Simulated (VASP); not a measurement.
# Fe2O (P1) in VASP: single point with PBE+U

Aim: the single point of Fe2O with PBE+U.

Program: VASP 6.6.1. These are calculated values, not measurements. Logs are shortened: lines on timing, memory, paths and dates and some standing lists are left out, and cuts for length are marked.

### 1 The cell of the first run

The typed cell holds 3 atoms: a = 2.628 Å, b = 2.676 Å, c = 4.293 Å, α = 91.68°, β = 90.94°, γ = 120.54°.

### 2 Single point, PBE+U, collinear spin, antiferromagnetic start

Input file INCAR:

```
SYSTEM = Fe2O
PREC     = Accurate       ! precision mode
ENCUT    = 600            ! plane-wave cutoff, eV
EDIFF    = 1E-6           ! SCF threshold, eV
ISMEAR   = -1             ! smearing method
SIGMA    = 0.15           ! smearing width, eV
LREAL    = .False.        ! projectors in reciprocal space
LASPH    = .True.         ! aspherical terms in the spheres
NELM     = 200            ! most SCF steps
ALGO     = Normal         ! electronic algorithm
ISIF     = 2              ! what is computed and relaxed
LWAVE    = .False.        ! write WAVECAR
LCHARG   = .True.         ! write CHGCAR
ISPIN    = 2              ! spin polarisation
MAGMOM   = 0 2.9 -2.9     ! initial moments
LORBIT   = 11             ! projections on sites
LMAXMIX  = 4              ! l up to which the mixer works
LDAU     = .True.         ! DFT+U
LDAUTYPE = 2            
LDAUL    = -1 2           ! shell
LDAUU    = 0 4            ! U, eV
LDAUJ    = 0 0          
LDAUPRINT= 1            
GGA      = PE             ! functional
LELF     = .True.         ! ELF
LVHAR    = .True.       
NBANDS   = 22             ! bands
GGA_COMPAT= .False.
```

Input file KPOINTS:

```
regular mesh
0
Gamma
  3 3 3
  0 0 0
```

Input file POSCAR:

```
Fe2O
1.0
    2.6277790000     -0.0265510000     -0.0219190000
   -1.3368820000      2.3182130000     -0.0389010000
   -0.0357940000     -0.0940180000      4.2916850000
O Fe
1 2
Direct
    0.4711340000      0.6286170000      0.8822130000
    0.7619570000      1.2552900000      1.1492850000
    1.0893090000      0.9778980000      1.6550690000
```

Potentials or basis: VASP PAW PBE potentials, release 64 (O, Fe).

Run with:

```bash
$ cat potpaw_PBE.64/O/POTCAR potpaw_PBE.64/Fe/POTCAR > POTCAR
$ mpirun -np 1 vasp_std > vasp.out
```

OUTCAR:

```text
SYSTEM = Fe2O
   PREC = Accurate
   ENCUT = 600
   EDIFF = 1E-6
   ISMEAR = -1
   LREAL = .False.
   LASPH = .True.
   NELM = 200
   ISIF = 2
   ISPIN = 2
   LORBIT = 11
   GGA = PE

 ion  position               nearest neighbor table
   1  0.471  0.629  0.882-   3 1.74   3 1.76   2 1.81   2 1.93   3 1.95   2 2.01
   2  0.762  0.255  0.149-   1 1.81   1 1.93   1 2.01   3 2.53   3 2.57   3 2.59   3 2.68   3 2.70
                             3 2.76
   3  0.089  0.978  0.655-   1 1.74   1 1.76   1 1.95   2 2.53   2 2.57   2 2.59   2 2.68   2 2.70
                             2 2.76

  LATTYP: Found a triclinic cell.
 ALAT       =     2.6309368786
 B/A-ratio  =     0.9988854400
 C/A-ratio  =     1.6316864028
 COS(alpha) =     0.0164542980
 COS(beta)  =     0.0462787649
 COS(gamma) =     0.4820110273

  Lattice vectors:

 A1 = (   1.2908970000,   2.2916620000,  -0.0608200000)
 A2 = (   2.6277790000,  -0.0265510000,  -0.0219190000)
 A3 = (   0.0357940000,   0.0940180000,  -4.2916850000)

Analysis of symmetry for initial positions (statically):
=====================================================================
 Subroutine PRICEL returns:
 Original cell was already a primitive cell.

 Routine SETGRP: Setting up the symmetry group for a
 triclinic supercell.

 Subroutine GETGRP returns: Found  1 space group operations
 (whereof  1 operations were pure point group operations)
 out of a pool of  2 trial point group operations.

The static configuration has the point symmetry C_1 .

Analysis of symmetry for dynamics (positions and initial velocities):
=====================================================================
 Subroutine PRICEL returns:
 Original cell was already a primitive cell.

 Routine SETGRP: Setting up the symmetry group for a
 triclinic supercell.

 Subroutine GETGRP returns: Found  1 space group operations
 (whereof  1 operations were pure point group operations)
 out of a pool of  2 trial point group operations.

The dynamic configuration has the point symmetry C_1 .

Analysis of structural, dynamic, and magnetic symmetry:
=====================================================================
 Subroutine PRICEL returns:
 Original cell was already a primitive cell.

 Routine SETGRP: Setting up the symmetry group for a
 triclinic supercell.

 Subroutine GETGRP returns: Found  1 space group operations
 (whereof  1 operations were pure point group operations)
 out of a pool of  2 trial point group operations.

The overall configuration has the point symmetry C_1 .

 Subroutine INISYM returns: Found  1 space group operations
 (whereof  1 operations are pure point group operations),
 and found     1 'primitive' translations

----------------------------------------------------------------------------------------

                                     Primitive cell

  volume of cell :      25.9773

  direct lattice vectors                    reciprocal lattice vectors
     2.627779000 -0.026551000 -0.021919000     0.382848662  0.220918426  0.008032741
    -1.336882000  2.318213000 -0.038901000     0.004465792  0.434102315  0.009547131
    -0.035794000 -0.094018000  4.291685000     0.001995809  0.005063122  0.233136277

[... 141 lines left out ...]
  o =  0.2682  v =  0.0000  0.0000  0.0000  0.0000  0.0000  0.5147 -0.0272  0.0333 -0.8563 -0.0061      0.0000  0.0000  0.0000  0.0000  0.0000  0.0000  0.0000  0.0000  0.0000  0.0000
  o =  0.3490  v =  0.0000  0.0000  0.0000  0.0000  0.0000  0.1295 -0.6326 -0.0921  0.0890  0.7528      0.0000  0.0000  0.0000  0.0000  0.0000  0.0000  0.0000  0.0000  0.0000  0.0000
  o =  0.3823  v =  0.0000  0.0000  0.0000  0.0000  0.0000 -0.1204  0.6570 -0.5158 -0.1170  0.5235      0.0000  0.0000  0.0000  0.0000  0.0000  0.0000  0.0000  0.0000  0.0000  0.0000
  o =  0.5042  v =  0.0000  0.0000  0.0000  0.0000  0.0000 -0.8386 -0.1990  0.1032 -0.4941  0.0482      0.0000  0.0000  0.0000  0.0000  0.0000  0.0000  0.0000  0.0000  0.0000  0.0000
  o =  0.9543  v =  0.7512  0.4379 -0.3309  0.3551 -0.0912  0.0000  0.0000  0.0000  0.0000  0.0000      0.0000  0.0000  0.0000  0.0000  0.0000  0.0000  0.0000  0.0000  0.0000  0.0000
  o =  0.9578  v =  0.3630 -0.6186  0.2643  0.3758  0.5240  0.0000  0.0000  0.0000  0.0000  0.0000      0.0000  0.0000  0.0000  0.0000  0.0000  0.0000  0.0000  0.0000  0.0000  0.0000
  o =  0.9617  v =  0.1150 -0.3592  0.2951  0.2594 -0.8387  0.0000  0.0000  0.0000  0.0000  0.0000      0.0000  0.0000  0.0000  0.0000  0.0000  0.0000  0.0000  0.0000  0.0000  0.0000
  o =  0.9695  v =  0.0344  0.5233  0.8400  0.0917  0.1045  0.0000  0.0000  0.0000  0.0000  0.0000      0.0000  0.0000  0.0000  0.0000  0.0000  0.0000  0.0000  0.0000  0.0000  0.0000
  o =  0.9810  v = -0.5381  0.1507 -0.1670  0.8106  0.0536  0.0000  0.0000  0.0000  0.0000  0.0000      0.0000  0.0000  0.0000  0.0000  0.0000  0.0000  0.0000  0.0000  0.0000  0.0000

atom =   3  type =  2  l = 2

 onsite density matrix

spin component  1

  0.2683  0.0696 -0.1186 -0.0429  0.1636
  0.0696  0.4314 -0.2023  0.0934  0.0540
 -0.1186 -0.2023  0.3301 -0.1086 -0.2492
 -0.0429  0.0934 -0.1086  0.2230  0.0809
  0.1636  0.0540 -0.2492  0.0809  0.5054

spin component  2

  0.9760 -0.0015  0.0006  0.0070 -0.0042
 -0.0015  0.9702  0.0043  0.0039  0.0021
  0.0006  0.0043  0.9790 -0.0050  0.0028
  0.0070  0.0039 -0.0050  0.9641 -0.0037
 -0.0042  0.0021  0.0028 -0.0037  0.9766

 occupancies and eigenvectors

  o =  0.0875  v = -0.2905 -0.2596 -0.7919 -0.3998 -0.2476  0.0000  0.0000  0.0000  0.0000  0.0000      0.0000  0.0000  0.0000  0.0000  0.0000  0.0000  0.0000  0.0000  0.0000  0.0000
  o =  0.1035  v =  0.5609 -0.3512 -0.2356  0.5594 -0.4399  0.0000  0.0000  0.0000  0.0000  0.0000      0.0000  0.0000  0.0000  0.0000  0.0000  0.0000  0.0000  0.0000  0.0000  0.0000
  o =  0.2698  v =  0.6701  0.2550  0.0716 -0.6567 -0.2226  0.0000  0.0000  0.0000  0.0000  0.0000      0.0000  0.0000  0.0000  0.0000  0.0000  0.0000  0.0000  0.0000  0.0000  0.0000
  o =  0.4246  v =  0.2377 -0.7534  0.1002 -0.2288  0.5599  0.0000  0.0000  0.0000  0.0000  0.0000      0.0000  0.0000  0.0000  0.0000  0.0000  0.0000  0.0000  0.0000  0.0000  0.0000
  o =  0.8728  v = -0.3088 -0.4203  0.5498 -0.2088 -0.6182  0.0000  0.0000  0.0000  0.0000  0.0000      0.0000  0.0000  0.0000  0.0000  0.0000  0.0000  0.0000  0.0000  0.0000  0.0000
  o =  0.9574  v =  0.0000  0.0000  0.0000  0.0000  0.0000  0.3255  0.3918 -0.2637 -0.8142 -0.0897      0.0000  0.0000  0.0000  0.0000  0.0000  0.0000  0.0000  0.0000  0.0000  0.0000
  o =  0.9709  v =  0.0000  0.0000  0.0000  0.0000  0.0000 -0.4391  0.7592 -0.0793  0.2592 -0.3966      0.0000  0.0000  0.0000  0.0000  0.0000  0.0000  0.0000  0.0000  0.0000  0.0000
  o =  0.9726  v =  0.0000  0.0000  0.0000  0.0000  0.0000  0.3471  0.4054 -0.3226  0.3620  0.6929      0.0000  0.0000  0.0000  0.0000  0.0000  0.0000  0.0000  0.0000  0.0000  0.0000
  o =  0.9793  v =  0.0000  0.0000  0.0000  0.0000  0.0000 -0.5963 -0.2623 -0.7153 -0.1549  0.2000      0.0000  0.0000  0.0000  0.0000  0.0000  0.0000  0.0000  0.0000  0.0000  0.0000
  o =  0.9859  v =  0.0000  0.0000  0.0000  0.0000  0.0000  0.4746 -0.1922 -0.5553  0.3389 -0.5608      0.0000  0.0000  0.0000  0.0000  0.0000  0.0000  0.0000  0.0000  0.0000  0.0000

 number of electron      21.9999998 magnetization      -0.0007921

 Free energy of the ion-electron system (eV)
  ---------------------------------------------------
  ext. energy  EPLUGINS =         0.00000000
  ---------------------------------------------------
  free energy    TOTEN  =       -14.93396131 eV

  energy without entropy =      -14.88701375  energy(sigma->0) =      -14.91048753

 E-fermi :   8.7369     XC(G=0): -13.5221

 val. band max:        8.5234953240   @ k =   0.0000   0.0000   0.0000
 cond. band min:       8.7795950255   @ k =   0.0000   0.0000   0.0000
 fundamental gap:      0.2560997015
 Fermi energy:         8.7368572209

 spin component 1

 k-point     1 :       0.0000    0.0000    0.0000
  band No.  band energies     occupation
      1     -14.8761      1.00000
      2      -1.6910      1.00000
      3       0.1073      1.00000
      4       0.8568      1.00000
      5       3.0537      1.00000
      6       3.3363      1.00000
[... 339 lines left out ...]
     21      25.3191      0.00000
     22      27.1128      0.00000
 Fermi energy:         8.7368572209

 spin component 2

 k-point     1 :       0.0000    0.0000    0.0000
  band No.  band energies     occupation
      1     -14.9468      1.00000
      2      -1.9866      1.00000
      3      -0.4052      1.00000
      4       0.2166      1.00000
      5       3.0073      1.00000
      6       3.6108      1.00000
[... 339 lines left out ...]
     21      25.7896      0.00000
     22      26.4967      0.00000

------------------------ aborting loop because EDIFF is reached ----------------------------------------

  FORCE on cell =-STRESS in cart. coord.  units (eV):
  Direction    XX          YY          ZZ          XY          YZ          ZX
  --------------------------------------------------------------------------------------
  -------------------------------------------------------------------------------------
  Total       13.0858261     17.4467749     16.7909584      1.8231568      1.1922578     -1.4203145
  in kB      807.0814529   1076.0473477   1035.5992044    112.4450262     73.5336959    -87.5993199
  external PRESSURE =     972.9093350 kB  Pullay stress =       0.0000000 kB

 VOLUME and BASIS-vectors are now :
 -----------------------------------------------------------------------------
  energy-cutoff  :      600.00
  volume of cell :       25.98
      direct lattice vectors                 reciprocal lattice vectors
     2.627779000 -0.026551000 -0.021919000     0.382848662  0.220918426  0.008032741
    -1.336882000  2.318213000 -0.038901000     0.004465792  0.434102315  0.009547131
    -0.035794000 -0.094018000  4.291685000     0.001995809  0.005063122  0.233136277

 POSITION                                       TOTAL-FORCE (eV/Angst)
 -----------------------------------------------------------------------------------
      0.36607      1.36182      3.75140        -2.287798     -1.059713      2.454626
      1.65562      0.55755      0.61405         0.066194      1.354856      5.568880
     -1.09610      2.20302      2.77135         2.221604     -0.295143     -8.023507
 -----------------------------------------------------------------------------------
    total drift:                                0.000033      0.000021      0.000090

  FREE ENERGIE OF THE ION-ELECTRON SYSTEM (eV)
  ---------------------------------------------------
  free  energy   TOTEN  =       -14.9339613127 eV

  energy  without entropy=      -14.8870137526  energy(sigma->0) =      -14.91048753

 total charge

# of ion       s       p       d       tot
------------------------------------------
    1        1.572   3.687   0.000   5.258
    2        0.442   0.631   6.425   7.498
    3        0.476   0.749   6.579   7.804
--------------------------------------------------
tot          2.490   5.067  13.004  20.560

 magnetization (x)

# of ion       s       p       d       tot
------------------------------------------
    1        0.000  -0.015   0.000  -0.014
    2        0.015  -0.007   3.184   3.192
    3       -0.017  -0.018  -3.102  -3.138
--------------------------------------------------
tot         -0.001  -0.040   0.081   0.040
```

Run time: 2.2 min. Hardware: 1 thread of Intel Xeon 8481C, shared host; peak memory 0.18 GiB.

What came out:

| Quantity | Value |
| --- | --- |
| Free energy | -14.9340 eV |
| Pressure | 97.3 GPa |
| Largest force | 8.331 eV/Å |
| Band gap on the k mesh | 0.26 eV |
| Net moment | 0.00 μB per cell |
| Site moments | O -0.01; Fe +3.19, -3.14 μB |
| Valence electrons inside the program's atomic spheres | O 5.26; Fe 7.50, 7.80 |

Forces on the atoms (eV/Å):
```
O   -2.288 -1.060  2.455
Fe   0.066  1.355  5.569
Fe   2.222 -0.295 -8.024
```

Levels at points of the mesh, in eV from the valence-band top:
Spin up:
```tsv
k point	band 7	band 8	band 9	band 10	band 11	band 12	band 13	band 14	band 15	band 16
(0.00, 0.00, 0.00)	-4.81	-4.38	-3.83	-3.28	-1.52	1.61	1.94	2.78	3.41	6.66
```
Spin down:
```
           k point  band 7  band 8  band 9  band 10  band 11  band 12  band 13  band 14  band 15  band 16
(0.00, 0.00, 0.00)   -4.60   -3.55   -2.98    -2.11     0.00     0.26     1.05     2.39     2.65     6.53
```

Eigenvalues of the final occupation matrices:
| site | spin | trace | eigenvalues |
| --- | --- | --- | --- |
| site 2 d | 1 | 4.82 | 0.95 0.96 0.96 0.97 0.98 |
| site 2 d | 2 | 1.64 | 0.13 0.27 0.35 0.38 0.50 |
| site 3 d | 1 | 1.76 | 0.09 0.10 0.27 0.42 0.87 |
| site 3 d | 2 | 4.87 | 0.96 0.97 0.97 0.98 0.99 |

Caveat: the k points lie up to 0.91 Å⁻¹ apart, too coarse for converged energies, forces and pressures; forces of over 1 eV/Å act on the atoms, so gaps and moduli don't describe the material at rest. A k mesh can miss the band edges.
